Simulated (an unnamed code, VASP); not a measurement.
# NiO in VASP and in the unnamed code

```
CELL_PARAMETERS angstrom
0.00000 2.09131 2.09131
4.18262 2.09131 2.09131
4.18262 4.18262 0.00000
ATOMIC_POSITIONS crystal
Ni 0.00000 0.00000 0.00000
Ni 0.00000 0.00000 0.50000
O 0.50000 0.50000 0.00000
O 0.50000 0.50000 0.50000
```

Alike in both runs: task single point; functional r2SCAN; k mesh 8 × 8 × 8; occupations gaussian, width 0.05 eV; collinear spin; Hubbard terms Ni d U = 3.0 eV.

```csv
,VASP,unnamed code
version,VASP 6.6.1,unnamed code
potentials or method,"VASP PAW PBE potentials, release 64 (Ni, O)","scalar-relativistic, plane waves, PAW"
plane-wave cutoff (eV),520,500
valence electrons in the cell,32,48
```

The unnamed code gave:

| Property | Result |
| --- | --- |
| gap on the k mesh at the Fermi level (eV) | 2.40 |
| least direct gap on the mesh (eV) | 3.11 |
| pressure (GPa) | 3.7 |
| net moment per atom (μB) | 0.00 |
| size of the moment on the site where the two differ most (μB) | 1.74 |

Which values does VASP return?

gap on the k mesh at the Fermi level (eV): 2.45; least direct gap on the mesh (eV): 3.18; pressure (GPa): -0.5; net moment per atom (μB): 0.00; size of the moment on the site where the two differ most (μB): 1.81.

VASP's potentials were made for PBE, not for r2SCAN. Site moments also hang on the region over which each program counts them. The programs project onto different local orbitals, so the same U acts differently, and such runs can settle in different states. VASP's potentials hold 32 valence electrons a cell and the unnamed code's 48, so a difference there can come from the potentials and not from the codes. The unnamed code's warnings: stability check not made.

Run times:

- unnamed code: 9.7 s of wall time on 4 threads of an Arm Neoverse V1, started by `dft run input.yaml --threads 4 --pin off --max-ram 6144MiB --backend cpu --events-out ev --progress --plain --runs-dir out`.

Each run was timed once on a shared host, so it is rough. A time includes anything else that the run computed. The unnamed code was a development build. These times show the scale of the cost.
